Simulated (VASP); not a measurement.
# WSe2 (v_r1.pb) in VASP: single point with PBEsol+D4

Aim: the single point of WSe2 (v_r1.pb) with PBEsol+D4.

All numbers are computed with VASP 6.6.1; they aren't measurements. Logs are shortened: lines on timing, memory, paths and dates and some standing lists are left out, and cuts for length are marked.

### Step 1. The cell of the first run

The cell holds a slab with vacuum, 3 atoms: a = 3.250 Å, b = 3.250 Å, c = 25.397 Å, α = 90.00°, β = 90.00°, γ = 120.00°.

### Step 2. Single point, PBEsol+D4

File INCAR:

```
PREC = Accurate ; ENCUT = 400
EDIFF = 1E-6 ; ISMEAR = 0
SIGMA = 0.04 ; LREAL = False
LASPH = True ; NELM = 120
ALGO = Normal ; ISIF = 2
LWAVE = False ; LCHARG = True
LDIPOL = True ; IDIPOL = 3
DIPOL = 0.5 0.5 0.650 ; GGA = PS
IVDW = 13 ; LELF = True
LVHAR = True ; LVACPOTAV = True
NBANDS = 20 ; GGA_COMPAT = False
NELMDL = -8
```

File KPOINTS:

```
regular mesh
0
Gamma
  12 12 1
```

File POSCAR:

```
WSe2
1.0
    3.2499139867      0.0000000000      0.0000000000
   -1.6249569934      2.8145080726      0.0000000000
    0.0000000000      0.0000000000     25.3967271206
Se W
2 1
Direct
    0.6666666667      0.3333333333      0.5837856594
    0.6666666667      0.3333333333      0.7165506578
    0.3333333333      0.6666666667      0.6503902140
```

Potentials or basis: VASP PAW PBE potentials, release 64 (Se, W_sv).

Command:

```sh
$ cat potpaw_PBE.64/Se/POTCAR potpaw_PBE.64/W_sv/POTCAR > POTCAR
$ mpirun -np 1 vasp_std > vasp.out
```

OUTCAR:

```text
PREC = Accurate
   ENCUT = 400
   EDIFF = 1E-6
   ISMEAR = 0
   LREAL = False
   LASPH = True
   NELM = 120
   ISIF = 2
   GGA = PS
   IVDW = 13
   NELMDL = -8

 ion  position               nearest neighbor table
   1  0.667  0.333  0.584-   3 2.53   3 2.53   3 2.53
   2  0.667  0.333  0.717-   3 2.52   3 2.52   3 2.52
   3  0.333  0.667  0.650-   2 2.52   2 2.52   2 2.52   1 2.53   1 2.53   1 2.53

  LATTYP: Found a hexagonal cell.
 ALAT       =     3.2499139867
 C/A-ratio  =     7.8145843935

  Lattice vectors:

 A1 = (   3.2499139867,   0.0000000000,   0.0000000000)
 A2 = (  -1.6249569934,   2.8145080726,   0.0000000000)
 A3 = (   0.0000000000,   0.0000000000,  25.3967271206)

Analysis of symmetry for initial positions (statically):
=====================================================================
 Subroutine PRICEL returns:
 Original cell was already a primitive cell.

 Routine SETGRP: Setting up the symmetry group for a
 hexagonal supercell.

 Subroutine GETGRP returns: Found  6 space group operations
 (whereof  6 operations were pure point group operations)
 out of a pool of 24 trial point group operations.

The static configuration has the point symmetry C_3v.

Analysis of symmetry for dynamics (positions and initial velocities):
=====================================================================
 Subroutine PRICEL returns:
 Original cell was already a primitive cell.

 Routine SETGRP: Setting up the symmetry group for a
 hexagonal supercell.

 Subroutine GETGRP returns: Found  6 space group operations
 (whereof  6 operations were pure point group operations)
 out of a pool of 24 trial point group operations.

The dynamic configuration has the point symmetry C_3v.

 Subroutine INISYM returns: Found  6 space group operations
 (whereof  6 operations are pure point group operations),
 and found     1 'primitive' translations

----------------------------------------------------------------------------------------

                                     Primitive cell

  volume of cell :     232.3016

  direct lattice vectors                    reciprocal lattice vectors
     3.249913987  0.000000000  0.000000000     0.307700451  0.177650938  0.000000000
    -1.624956993  2.814508073  0.000000000     0.000000000  0.355301877  0.000000000
     0.000000000  0.000000000 25.396727121     0.000000000  0.000000000  0.039375152

  length of vectors
     3.249913987  3.249913987 25.396727121     0.355301877  0.355301877  0.039375152

  position of ions in fractional coordinates (direct lattice)
     0.666666667  0.333333333  0.583785659
     0.666666667  0.333333333  0.716550658
     0.333333333  0.666666667  0.650390214

  ion indices of the primitive-cell ions
   primitive index   ion index
                 1           1
                 2           2
                 3           3

----------------------------------------------------------------------------------------

 KPOINTS: regular mesh

Automatic generation of k-mesh.
 Grid dimensions read from file:
 generate k-points for:   12   12    1

 Generating k-lattice:

  Cartesian coordinates                     Fractional coordinates (reciprocal lattice)
     0.025641704  0.014804245  0.000000000     0.083333333  0.000000000  0.000000000
     0.000000000  0.029608490  0.000000000     0.000000000  0.083333333  0.000000000
     0.000000000  0.000000000  0.039375152     0.000000000  0.000000000  1.000000000

  Length of vectors
     0.029608490  0.029608490  0.039375152

  Shift w.r.t. Gamma in fractional coordinates (k-lattice)
     0.000000000  0.000000000  0.000000000

 Subroutine IBZKPT returns following result:
 ===========================================

 Found     19 irreducible k-points:

 Following reciprocal coordinates:
            Coordinates               Weight
  0.000000  0.000000  0.000000      1.000000
  0.083333  0.000000  0.000000      6.000000
  0.166667  0.000000  0.000000      6.000000
  0.250000  0.000000  0.000000      6.000000
  0.333333  0.000000  0.000000      6.000000
  0.416667  0.000000  0.000000      6.000000
[... 11 lines left out ...]
  0.333333  0.250000  0.000000     12.000000
  0.333333  0.333333  0.000000      2.000000
   k-points           NKPTS =     19   k-points in BZ     NKDIM =     19   number of bands    NBANDS=     20
   number of dos      NEDOS =    301   number of ions     NIONS =      3
   total plane-waves  NPLWV =  96768
   dimension x,y,z NGX =    24 NGY =   24 NGZ =  168
   dimension x,y,z NGXF=    48 NGYF=   48 NGZF=  336
   ions per type =               2   1
   NGX,Y,Z   is equivalent  to a cutoff of  12.28, 12.28, 11.00 a.u.
   NGXF,Y,Z  is equivalent  to a cutoff of  24.55, 24.55, 21.99 a.u.
 SYSTEM =  unknown system
   PREC   = accura    normal or accurate (medium, high low for compatibility)
   ISTART =      0    job   : 0-new  1-cont  2-samecut
   ICHARG =      2    charge: 1-file 2-atom 10-const
   ISPIN  =      1    spin polarized calculation?
   LNONCOLLINEAR =      F non collinear calculations
   LSORBIT =      F    spin-orbit coupling
   LASPH  =      T    aspherical Exc in radial PAW
   ENCUT  =  400.0 eV  29.40 Ry    5.42 a.u.   5.30  5.30 41.42*2*pi/ulx,y,z
   NELM   =    120;   NELMIN=  2; NELMDL= -8     # of ELM steps
   EDIFF  = 0.1E-05   stopping-criterion for ELM
   LREAL  =      F    real-space projection
   EDIFFG = 0.1E-04   stopping-criterion for IOM
   NSW    =      0    number of steps for IOM
   IBRION =     -1    ionic relax: 0-MD 1-quasi-New 2-CG
   NFREE  =      0    steps in history (QN), initial steepest desc. (CG)
   ISIF   =      2    stress and relaxation
   ISYM   =      2    0-nonsym 1-usesym 2-fastsym
   POTIM  = 0.5000    time-step for ionic-motion
   TEBEG  =    0.0;   TEEND  =   0.0 temperature during run
   PSTRESS=    0.0 pullay stress
   NELECT =      26.0000    total number of electrons
   NUPDOWN=      -1.0000    fix difference up-down
   EMIN   =  10.00;   EMAX   =-10.00  energy-range for DOS
   EFERMI =   0.00;   METHOD = LEGACY
   ISMEAR =     0;   SIGMA  =   0.04  broadening in eV -4-tet -1-fermi 0-gaus
   EFERMI_NEDOS =   21; number of points for ismear=-14 and -15
   IALGO  =     38    algorithm
   IMIX   =      4    mixing-type and parameters
     AMIX     =   0.40;   BMIX     =  1.00
     AMIX_MAG =   1.60;   BMIX_MAG =  1.00
  volume/ion in A,a.u.               =      77.43       522.55
  Fermi-wavevector in a.u.,A,eV,Ry     =   0.788948  1.490896  8.468804  0.622440
  Thomas-Fermi vector in A             =   1.893992
   LORBIT       =      0    0 simple, 1 ext, 2 COOP (PROOUT), +10 PAW based schemes
   GGA     = PS    functional components
   LHFCALC =     F    Hartree Fock is set to
   AEXX    =    0.0000 exact exchange contribution
   IVDW    =    13    specifies the selected vdW correction
   LEPSILON=     F    determine dielectric tensor
   LRPA    =     F    only Hartree local field effects (RPA)
 non-spin polarized calculation
 Gauss-broadening in eV      SIGMA  =   0.04
  energy-cutoff  :      400.00
  volume of cell :      232.30
 maximum number of plane-waves:      4253
 NGX is ok and might be reduce to    24
   NGX = 11   NGY = 11   NGZ = 83

 dipolmoment           0.000000      0.000000     -0.000000 electrons x Angstroem

 number of electron      26.0000003 magnetization

 dipolmoment           0.000000      0.000000      0.000507 electrons x Angstroem

 Free energy of the ion-electron system (eV)
  ---------------------------------------------------
  ext. energy  EPLUGINS =         0.00000000
  ---------------------------------------------------
  free energy    TOTEN  =       -23.22936769 eV

  energy without entropy =      -23.22936769  energy(sigma->0) =      -23.22936769

 E-fermi :  -2.0636     XC(G=0):  -3.2202

 val. band max:       -2.2443540562   @ k =   0.3333   0.3333   0.0000
 cond. band min:      -0.6108299482   @ k =   0.1667   0.1667   0.0000
 fundamental gap:      1.6335241080
 Fermi energy:        -2.0635898914

 k-point     1 :       0.0000    0.0000    0.0000
  band No.  band energies     occupation
      1     -76.1766      2.00000
      2     -40.4545      2.00000
      3     -40.2805      2.00000
      4     -40.2805      2.00000
      5     -17.1922      2.00000
      6     -15.9174      2.00000
[... 12 lines left out ...]
     19       2.5602      0.00000
     20       2.9258      0.00000

 k-point     2 :       0.0833    0.0000    0.0000
  band No.  band energies     occupation
      1     -76.1758      2.00000
      2     -40.4510      2.00000
      3     -40.2987      2.00000
      4     -40.2848      2.00000
      5     -17.0814      2.00000
      6     -15.8604      2.00000
[... 12 lines left out ...]
     19       2.7029      0.00000
     20       3.1178      0.00000

 k-point     3 :       0.1667    0.0000    0.0000
  band No.  band energies     occupation
      1     -76.1735      2.00000
      2     -40.4415      2.00000
      3     -40.3480      2.00000
      4     -40.2963      2.00000
      5     -16.7632      2.00000
      6     -15.6972      2.00000
[... 12 lines left out ...]
     19       3.1058      0.00000
     20       3.5410      0.00000

 k-point     4 :       0.2500    0.0000    0.0000
  band No.  band energies     occupation
      1     -76.1704      2.00000
      2     -40.4285      2.00000
      3     -40.4147      2.00000
      4     -40.3121      2.00000
      5     -16.2821      2.00000
      6     -15.4528      2.00000
[... 12 lines left out ...]
     19       3.7300      0.00000
     20       4.1597      0.00000

 k-point     5 :       0.3333    0.0000    0.0000
  band No.  band energies     occupation
      1     -76.1673      2.00000
      2     -40.4806      2.00000
      3     -40.4155      2.00000
      4     -40.3278      2.00000
      5     -15.7242      2.00000
      6     -15.1767      2.00000
[... 12 lines left out ...]
     19       4.4372      0.00000
     20       4.4553      0.00000

 k-point     6 :       0.4167    0.0000    0.0000
  band No.  band energies     occupation
      1     -76.1650      2.00000
      2     -40.5284      2.00000
      3     -40.4060      2.00000
      4     -40.3392      2.00000
      5     -15.2392      2.00000
      6     -14.9476      2.00000
[... 12 lines left out ...]
     19       4.6611      0.00000
     20       4.7385      0.00000

 k-point     7 :       0.5000    0.0000    0.0000
  band No.  band energies     occupation
      1     -76.1641      2.00000
      2     -40.5458      2.00000
      3     -40.4025      2.00000
      4     -40.3434      2.00000
      5     -15.0375      2.00000
      6     -14.8563      2.00000
[... 12 lines left out ...]
     19       4.8202      0.00000
     20       4.8892      0.00000
[... 162 lines left out ...]
 k-point    15 :       0.3333    0.1667    0.0000
  band No.  band energies     occupation
      1     -76.1641      2.00000
      2     -40.5126      2.00000
      3     -40.4025      2.00000
      4     -40.3776      2.00000
      5     -15.0722      2.00000
      6     -14.8513      2.00000
[... 12 lines left out ...]
     19       5.3609      0.00000
     20       5.6195      0.00000

 k-point    16 :       0.4167    0.1667    0.0000
  band No.  band energies     occupation
      1     -76.1634      2.00000
      2     -40.5241      2.00000
      3     -40.3995      2.00000
      4     -40.3848      2.00000
      5     -14.8949      2.00000
      6     -14.7671      2.00000
[... 12 lines left out ...]
     19       5.7873      0.00000
     20       6.1066      0.00000

 k-point    17 :       0.2500    0.2500    0.0000
  band No.  band energies     occupation
      1     -76.1642      2.00000
      2     -40.4969      2.00000
      3     -40.4025      2.00000
      4     -40.3937      2.00000
      5     -15.0835      2.00000
      6     -14.8496      2.00000
[... 12 lines left out ...]
     19       5.2276      0.00000
     20       5.6349      0.00000

 k-point    18 :       0.3333    0.2500    0.0000
  band No.  band energies     occupation
      1     -76.1630      2.00000
      2     -40.5001      2.00000
      3     -40.4204      2.00000
      4     -40.3977      2.00000
      5     -14.8123      2.00000
      6     -14.7131      2.00000
[... 12 lines left out ...]
     19       4.9432      0.00000
     20       6.2194      0.00000

 k-point    19 :       0.3333    0.3333    0.0000
  band No.  band energies     occupation
      1     -76.1626      2.00000
      2     -40.4790      2.00000
      3     -40.4526      2.00000
      4     -40.3960      2.00000
      5     -14.7152      2.00000
      6     -14.6584      2.00000
[... 12 lines left out ...]
     19       4.3448      0.00000
     20       6.4543      0.00000

------------------------ aborting loop because EDIFF is reached ----------------------------------------

  DFT-D4 for vdW energy calculation

  Edisp (eV):   -0.58269

  FORCE on cell =-STRESS in cart. coord.  units (eV):
  Direction    XX          YY          ZZ          XY          YZ          ZX
  --------------------------------------------------------------------------------------
  -------------------------------------------------------------------------------------
  Total      -0.04983    -0.04983    -0.29421     0.00000    -0.00000    -0.00000
  in kB      -0.34365    -0.34365    -2.02917     0.00000    -0.00000    -0.00000
  external pressure =       -0.91 kB  Pullay stress =        0.00 kB

 VOLUME and BASIS-vectors are now :
 -----------------------------------------------------------------------------
  energy-cutoff  :      400.00
  volume of cell :      232.30
      direct lattice vectors                 reciprocal lattice vectors
     3.249913987  0.000000000  0.000000000     0.307700451  0.177650938  0.000000000
    -1.624956993  2.814508073  0.000000000     0.000000000  0.355301877  0.000000000
     0.000000000  0.000000000 25.396727121     0.000000000  0.000000000  0.039375152

 POSITION                                       TOTAL-FORCE (eV/Angst)
 -----------------------------------------------------------------------------------
      1.62496      0.93817     14.82625         0.000000      0.000000      0.165085
      1.62496      0.93817     18.19804        -0.000000     -0.000000      0.003641
     -0.00000      1.87634     16.51778         0.000000     -0.000000     -0.168725
 -----------------------------------------------------------------------------------
    total drift:                                0.000000     -0.000000     -0.000175

  FREE ENERGIE OF THE ION-ELECTRON SYSTEM (eV)
  ---------------------------------------------------
  free  energy   TOTEN  =       -23.8120533420 eV

  energy  without entropy=      -23.8120533420  energy(sigma->0) =      -23.81205334

 vacuum level on the upper side and lower side of the slab         2.869         2.859
```

Run time: 74 s. Hardware: 1 thread of Intel Xeon 6975P-C (Granite Rapids), shared host; peak memory 0.31 GiB.

Results:

```
Free energy                : -23.8121 eV
Largest force              : 0.169 eV/Å
Band gap on the k mesh     : 1.63 eV, indirect (least direct gap 1.79 eV)
Dispersion energy per atom : -0.194 eV
```

Forces in eV/Å, atoms in the order of the input:
```
Se   0.000  0.000  0.165
Se   0.000  0.000  0.004
W    0.000  0.000 -0.169
```

Caveat: the PAW data sets were made with another functional, which shifts forces and pressure a little; spin-orbit coupling is left out, which moves the levels of the heavy elements.
